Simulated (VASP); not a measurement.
MgSe, 2 atoms in the cell. It takes space group F-43m (No. 216, cubic). Conventional cell: a = 5.947 Å, b = 5.947 Å, c = 5.947 Å, α = 90.00°, β = 90.00°, γ = 90.00°. Within 3.4 Å of Mg (site symmetry -43m) lie 4 Se at 2.58 Å. Se (site symmetry -43m) has 4 Mg at 2.58 Å within 3.4 Å. 

```yaml
Program: VASP 6.6.1
Task: G0W0 quasiparticle levels
Functional: PBE
Potentials_or_basis: VASP PAW PBE potentials, release 64 (Mg_GW, Se_GW)
Cutoff: 500 eV
k_mesh: 4 × 4 × 4
Occupations: gaussian, width 0.01 eV
Spin: no spin polarisation
Dipole_correction: no
GW_scheme: G0W0
GW_iterations: 1
Cutoff_of_the_response_function: 80
Frequency_points: 48
Empty_bands: 85
Further_INCAR_settings: ALGO = EVGW0; EDIFF = 1e-08; NBANDS = 89
```

Potentials or basis: VASP PAW PBE potentials, release 64 (Mg_GW, Se_GW).

Run with:

```bash
$ cat potpaw_PBE.64/Mg_GW/POTCAR potpaw_PBE.64/Se_GW/POTCAR > POTCAR
$ cp INCAR.step1 INCAR
$ mpirun -np 1 vasp_std > vasp.out
$ cp INCAR.step2 INCAR
$ mpirun -np 1 vasp_std > vasp.out
$ cp INCAR.step3 INCAR
$ mpirun -np 1 vasp_std > vasp.out
```

Hardware: 1 thread of Intel(R) Xeon(R) 6975P-C (Granite Rapids), with other jobs on the host.

Q: Estimate the wall time of this run.

A: It took 2.2 min on 1 thread of Intel(R) Xeon(R) 6975P-C (Granite Rapids) (shared host), peak memory 0.57 GiB. Counts: k points 8.
